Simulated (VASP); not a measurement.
# Ge (Pm) in VASP: single point with LDA

Aim: the single point of Ge with LDA.

Program: VASP 6.6.1. These are calculated values, not measurements. Logs are shortened: lines on timing, memory, paths and dates and some standing lists are left out, and cuts for length are marked.

## Step 1: The cell of the first run

It takes space group Pm (No. 6, monoclinic). The conventional cell has a = 6.929 Å, b = 4.001 Å, c = 6.929 Å, α = 90.00°, β = 109.47°, γ = 90.00°. Ge (site symmetry m) has 4 Ge at 2.47 to 2.65 Å within 3.3 Å. Ge (site symmetry m) has 4 Ge at 2.45 to 2.48 Å within 3.2 Å. Ge (site symmetry m) has 4 Ge at 2.48 to 2.57 Å within 3.3 Å. Ge (site symmetry m) has 2 Ge at 2.49 to 2.65 Å within 3.3 Å. Within 3.5 Å of Ge (site symmetry m) lie 5 Ge at 2.57 to 3.45 Å. Within 3.2 Å of Ge (site symmetry m) lie 3 Ge at 2.45 to 2.50 Å. Ge (site symmetry m) has 4 Ge at 2.45 to 2.49 Å within 3.2 Å.

## Step 2: Single point, LDA

INCAR reads:

```
SYSTEM = Ge
ALGO = Normal
EDIFF = 1E-6
ENCUT = 520
GGA = CA
ISIF = 2
ISMEAR = -1
LASPH = .True.
LCHARG = .False.
LREAL = .False.
LWAVE = .False.
NBANDS = 58
NELM = 80
PREC = Accurate
SIGMA = 0.05
```

KPOINTS reads:

```
k-points
0
Gamma
  4 4 4
  0 0 0
```

POSCAR reads:

```
Ge
1.0
    0.0000000000      5.6578200000      5.6578200000
    5.6578200000      0.0000000000      5.6578200000
    2.8289100000      2.8289100000      0.0000000000
Ge
7
Direct
    0.1090459753      0.1064873927      0.2844666320
    0.0065599471      0.4838570333      0.0095831964
    0.1120778851      0.6366108324      0.2513114592
    0.5122956368      0.0108694692     -0.0231652827
    0.9142146622      0.0227858080      0.0629995299
    0.4950176040      0.5163316436     -0.0113490708
    0.6320384883      0.6293077546      0.2386537571
```

Potentials or basis: VASP PAW LDA potentials, release 64 (Ge_d).

Launch:

```console
$ cat potpaw_LDA.64/Ge_d/POTCAR > POTCAR
$ mpirun -np 1 vasp_std > vasp.out
```

OUTCAR:

```text
SYSTEM = Ge
   EDIFF = 1E-6
   ENCUT = 520
   GGA = CA
   ISIF = 2
   ISMEAR = -1
   LASPH = .True.
   LREAL = .False.
   NELM = 80
   PREC = Accurate

 ion  position               nearest neighbor table
   1  0.109  0.106  0.284-   2 2.47   5 2.59   5 2.59   4 2.65
   2  0.007  0.484  0.010-   7 2.45   1 2.47   3 2.48   3 2.48
   3  0.112  0.637  0.251-   2 2.48   2 2.48   6 2.50   5 2.57
   4  0.512  0.011  0.977-   7 2.49   1 2.65
   5  0.914  0.023  0.063-   3 2.57   1 2.59   1 2.59
   6  0.495  0.516  0.989-   7 2.45   7 2.45   3 2.50
   7  0.632  0.629  0.239-   2 2.45   6 2.45   6 2.45   4 2.49

  LATTYP: Found a base centered orthorhombic cell.
 ALAT       =     8.0013657775
 B/A-ratio  =     1.4142135624
 C/A-ratio  =     0.5000000000

  Lattice vectors:

 A1 = (  -2.8289100000,   2.8289100000,  -5.6578200000)
 A2 = (  -2.8289100000,   2.8289100000,   5.6578200000)
 A3 = (   2.8289100000,   2.8289100000,   0.0000000000)

Analysis of symmetry for initial positions (statically):
=====================================================================
 Subroutine PRICEL returns:
 Original cell was already a primitive cell.

 Routine SETGRP: Setting up the symmetry group for a
 base centered orthorhombic supercell.

 Subroutine GETGRP returns: Found  2 space group operations
 (whereof  2 operations were pure point group operations)
 out of a pool of  8 trial point group operations.

The static configuration has the point symmetry C_1h.

Analysis of symmetry for dynamics (positions and initial velocities):
=====================================================================
 Subroutine PRICEL returns:
 Original cell was already a primitive cell.

 Routine SETGRP: Setting up the symmetry group for a
 base centered orthorhombic supercell.

 Subroutine GETGRP returns: Found  2 space group operations
 (whereof  2 operations were pure point group operations)
 out of a pool of  8 trial point group operations.

The dynamic configuration has the point symmetry C_1h.

 Subroutine INISYM returns: Found  2 space group operations
 (whereof  2 operations are pure point group operations),
 and found     1 'primitive' translations

----------------------------------------------------------------------------------------

                                     Primitive cell

  volume of cell :     181.1121

  direct lattice vectors                    reciprocal lattice vectors
     0.000000000  5.657820000  5.657820000    -0.088373260  0.088373260  0.088373260
     5.657820000  0.000000000  5.657820000     0.088373260 -0.088373260  0.088373260
     2.828910000  2.828910000  0.000000000     0.176746521  0.176746521 -0.176746521

  length of vectors
     8.001365777  8.001365777  4.000682889     0.153066977  0.153066977  0.306133954

  position of ions in fractional coordinates (direct lattice)
     0.109045975  0.106487393  0.284466632
     0.006559947  0.483857033  0.009583196
     0.112077885  0.636610832  0.251311459
     0.512295637  0.010869469  0.976834717
     0.914214662  0.022785808  0.062999530
     0.495017604  0.516331644  0.988650929
     0.632038488  0.629307755  0.238653757

  ion indices of the primitive-cell ions
   primitive index   ion index
                 1           1
                 2           2
                 3           3
                 4           4
                 5           5
                 6           6
                 7           7

----------------------------------------------------------------------------------------

 KPOINTS: k-points

Automatic generation of k-mesh.
 Grid dimensions read from file:
 generate k-points for:    4    4    4

 Generating k-lattice:

  Cartesian coordinates                     Fractional coordinates (reciprocal lattice)
    -0.022093315  0.022093315  0.022093315     0.250000000  0.000000000  0.000000000
     0.022093315 -0.022093315  0.022093315     0.000000000  0.250000000  0.000000000
     0.044186630  0.044186630 -0.044186630     0.000000000  0.000000000  0.250000000

  Length of vectors
     0.038266744  0.038266744  0.076533488

  Shift w.r.t. Gamma in fractional coordinates (k-lattice)
     0.000000000  0.000000000  0.000000000

 Subroutine IBZKPT returns following result:
 ===========================================

 Found     30 irreducible k-points:

 Following reciprocal coordinates:
            Coordinates               Weight
  0.000000  0.000000  0.000000      1.000000
  0.250000  0.000000  0.000000      2.000000
  0.000000 -0.250000  0.000000      2.000000
  0.500000  0.000000  0.000000      1.000000
  0.000000  0.500000  0.000000      1.000000
  0.250000  0.250000  0.000000      2.000000
[... 16 lines left out ...]
  0.000000 -0.250000  0.500000      2.000000
  0.500000  0.000000  0.500000      1.000000
 [... further k-points ...]
   k-points           NKPTS =     30   k-points in BZ     NKDIM =     30   number of bands    NBANDS=     58
   number of dos      NEDOS =    301   number of ions     NIONS =      7
   total plane-waves  NPLWV = 108000
   dimension x,y,z NGX =    60 NGY =   60 NGZ =   30
   dimension x,y,z NGXF=   120 NGYF=  120 NGZF=   60
   ions per type =               7
   NGX,Y,Z   is equivalent  to a cutoff of  12.47, 12.47, 12.47 a.u.
   NGXF,Y,Z  is equivalent  to a cutoff of  24.93, 24.93, 24.93 a.u.
 SYSTEM =  Ge
   PREC   = accura    normal or accurate (medium, high low for compatibility)
   ISTART =      0    job   : 0-new  1-cont  2-samecut
   ICHARG =      2    charge: 1-file 2-atom 10-const
   ISPIN  =      1    spin polarized calculation?
   LNONCOLLINEAR =      F non collinear calculations
   LSORBIT =      F    spin-orbit coupling
   LASPH  =      T    aspherical Exc in radial PAW
   ENCUT  =  520.0 eV  38.22 Ry    6.18 a.u.  14.88 14.88  7.44*2*pi/ulx,y,z
   NELM   =     80;   NELMIN=  2; NELMDL= -5     # of ELM steps
   EDIFF  = 0.1E-05   stopping-criterion for ELM
   LREAL  =      F    real-space projection
   EDIFFG = 0.1E-04   stopping-criterion for IOM
   NSW    =      0    number of steps for IOM
   IBRION =     -1    ionic relax: 0-MD 1-quasi-New 2-CG
   NFREE  =      0    steps in history (QN), initial steepest desc. (CG)
   ISIF   =      2    stress and relaxation
   ISYM   =      2    0-nonsym 1-usesym 2-fastsym
   POTIM  = 0.5000    time-step for ionic-motion
   TEBEG  =    0.0;   TEEND  =   0.0 temperature during run
   PSTRESS=    0.0 pullay stress
   NELECT =      98.0000    total number of electrons
   NUPDOWN=      -1.0000    fix difference up-down
   EMIN   =  10.00;   EMAX   =-10.00  energy-range for DOS
   EFERMI =   0.00;   METHOD = LEGACY
   ISMEAR =    -1;   SIGMA  =   0.05  broadening in eV -4-tet -1-fermi 0-gaus
   EFERMI_NEDOS =   21; number of points for ismear=-14 and -15
   IALGO  =     38    algorithm
   IMIX   =      4    mixing-type and parameters
     AMIX     =   0.40;   BMIX     =  1.00
     AMIX_MAG =   1.60;   BMIX_MAG =  1.00
  volume/ion in A,a.u.               =      25.87       174.60
  Fermi-wavevector in a.u.,A,eV,Ry     =   1.334037  2.520964 24.213656  1.779654
  Thomas-Fermi vector in A             =   2.462849
   LORBIT       =      0    0 simple, 1 ext, 2 COOP (PROOUT), +10 PAW based schemes
   GGA     = CA    functional components
   LHFCALC =     F    Hartree Fock is set to
   AEXX    =    0.0000 exact exchange contribution
   IVDW    =     0    specifies the selected vdW correction
   LEPSILON=     F    determine dielectric tensor
   LRPA    =     F    only Hartree local field effects (RPA)
 non-spin polarized calculation
  energy-cutoff  :      520.00
  volume of cell :      181.11
 maximum number of plane-waves:      4920
   NGX = 29   NGY = 29   NGZ = 15

 number of electron      97.9999991 magnetization

 Free energy of the ion-electron system (eV)
  ---------------------------------------------------
  ext. energy  EPLUGINS =         0.00000000
  ---------------------------------------------------
  free energy    TOTEN  =       -33.76750758 eV

  energy without entropy =      -33.74647672  energy(sigma->0) =      -33.75699215

 E-fermi :   3.1520     XC(G=0):  -9.7309

 val. band max:        3.1365483639   @ k =   0.0000   0.0000   0.0000
 cond. band min:       3.1622261962   @ k =   0.2500   0.2500   0.0000
 fundamental gap:      0.0256778323
 Fermi energy:         3.1520425025

 k-point     1 :       0.0000    0.0000    0.0000
  band No.  band energies     occupation
      1     -21.5626      2.00000
      2     -21.5273      2.00000
      3     -21.5214      2.00000
      4     -21.4994      2.00000
      5     -21.4741      2.00000
      6     -21.4741      2.00000
[... 50 lines left out ...]
     57       6.7371      0.00000
     58       6.8466      0.00000

 k-point     2 :       0.2500    0.0000    0.0000
  band No.  band energies     occupation
      1     -21.5626      2.00000
      2     -21.5274      2.00000
      3     -21.5216      2.00000
      4     -21.4996      2.00000
      5     -21.4743      2.00000
      6     -21.4742      2.00000
[... 50 lines left out ...]
     57       7.1426      0.00000
     58       7.2344      0.00000

 k-point     3 :       0.0000   -0.2500    0.0000
  band No.  band energies     occupation
      1     -21.5626      2.00000
      2     -21.5273      2.00000
      3     -21.5215      2.00000
      4     -21.4997      2.00000
      5     -21.4740      2.00000
      6     -21.4739      2.00000
[... 1216 lines left out ...]
      3     -21.5230      2.00000
      4     -21.5016      2.00000
      5     -21.4779      2.00000
      6     -21.4642      2.00000
[... 50 lines left out ...]
     57       7.3833      0.00000
     58       7.4405      0.00000

 k-point    24 :       0.5000    0.0000    0.5000
  band No.  band energies     occupation
      1     -21.5591      2.00000
      2     -21.5291      2.00000
      3     -21.5232      2.00000
      4     -21.5016      2.00000
      5     -21.4777      2.00000
      6     -21.4658      2.00000
[... 50 lines left out ...]
     57       7.8164      0.00000
     58       8.1594      0.00000

 [... further k-points ...]

------------------------ aborting loop because EDIFF is reached ----------------------------------------

  FORCE on cell =-STRESS in cart. coord.  units (eV):
  Direction    XX          YY          ZZ          XY          YZ          ZX
  --------------------------------------------------------------------------------------
  -------------------------------------------------------------------------------------
  Total       -5.2936172     -5.2936172     -6.8316427      1.2657148     -0.8005553      0.8005553
  in kB      -46.8290920    -46.8290920    -60.4349755     11.1969323     -7.0819776      7.0819773
  external PRESSURE =     -51.3643865 kB  Pullay stress =       0.0000000 kB

 VOLUME and BASIS-vectors are now :
 -----------------------------------------------------------------------------
  energy-cutoff  :      520.00
  volume of cell :      181.11
      direct lattice vectors                 reciprocal lattice vectors
     0.000000000  5.657820000  5.657820000    -0.088373260  0.088373260  0.088373260
     5.657820000  0.000000000  5.657820000     0.088373260 -0.088373260  0.088373260
     2.828910000  2.828910000  0.000000000     0.176746521  0.176746521 -0.176746521

 POSITION                                       TOTAL-FORCE (eV/Angst)
 -----------------------------------------------------------------------------------
      1.40722      1.42169      1.21945         0.014280     -0.014280     -0.014177
      2.76469      0.06423      2.77469         0.006980     -0.006980     -0.023611
      4.31277      1.34505      4.23595         0.046023     -0.046023     -0.059447
      2.82488      5.66185      2.95997         0.053428     -0.053428     -0.108782
      0.30714      5.35068      5.30138        -0.274407      0.274407      0.232017
      5.71812      5.59753      5.72203         0.143071     -0.143071      0.021448
      4.23564      4.25109      7.13647         0.010625     -0.010625     -0.047448
 -----------------------------------------------------------------------------------
    total drift:                               -0.001323      0.000488      0.001223

  FREE ENERGIE OF THE ION-ELECTRON SYSTEM (eV)
  ---------------------------------------------------
  free  energy   TOTEN  =       -33.7675075791 eV

  energy  without entropy=      -33.7464767203  energy(sigma->0) =      -33.75699215
```

Run time: 5.2 min. Hardware: 1 thread of Intel Xeon Platinum 8259CL at 2.50GHz (Skylake/Cascade Lake), shared host; peak memory 0.37 GiB.

Results:

* Free energy: -33.7675 eV
* Pressure: -5.1 GPa
* Largest force: 0.452 eV/Å
* Band gap on the k mesh: zero (bands 49 and 50 overlap by 1.43 eV)

Forces on the atoms (eV/Å):
```
Ge   0.014 -0.014 -0.014
Ge   0.007 -0.007 -0.024
Ge   0.046 -0.046 -0.059
Ge   0.053 -0.053 -0.109
Ge  -0.274  0.274  0.232
Ge   0.143 -0.143  0.021
Ge   0.011 -0.011 -0.047
```

Stress tensor (GPa, compression positive):
```
-4.68  1.12  0.71
 1.12 -4.68 -0.71
 0.71 -0.71 -6.04
```

Levels at points of the mesh, in eV from the Fermi level:
```
           k point  band 45  band 46  band 47  band 48  band 49  band 50  band 51  band 52  band 53  band 54
(0.00, 0.00, 0.00)    -0.53    -0.47    -0.02     0.22     0.59     0.72     1.19     1.27     2.05     2.39
(0.50, 0.00, 0.00)    -1.59    -1.47    -1.25     0.02     0.20     1.25     1.38     1.80     1.97     2.49
(0.00, 0.50, 0.00)    -1.75    -0.91    -0.67    -0.22    -0.18     1.00     1.13     1.98     2.05     2.11
(0.50, 0.50, 0.00)    -1.30    -1.19    -1.09    -1.04    -0.45     0.35     1.69     1.84     2.00     2.71
(0.00, 0.00, 0.50)    -1.97    -1.84    -1.36    -0.51    -0.16     0.66     0.74     0.93     1.23     1.61
(0.50, 0.00, 0.50)    -2.78    -1.66    -1.64    -1.42    -1.13    -0.84     0.71     1.83     2.54     2.82
(0.00, 0.50, 0.50)    -2.54    -2.04    -1.74    -1.70    -0.79    -0.57     0.90     1.49     1.80     2.21
(0.50, 0.50, 0.50)    -3.16    -2.58    -1.98    -1.61    -1.05    -0.63     0.98     2.69     3.19     4.40
```

Caveat: the k points lie up to 0.39 Å⁻¹ apart, too coarse for converged energies and pressures of a metal.

The gap in the log of VASP goes by the Fermi energy; the results here count the filled bands.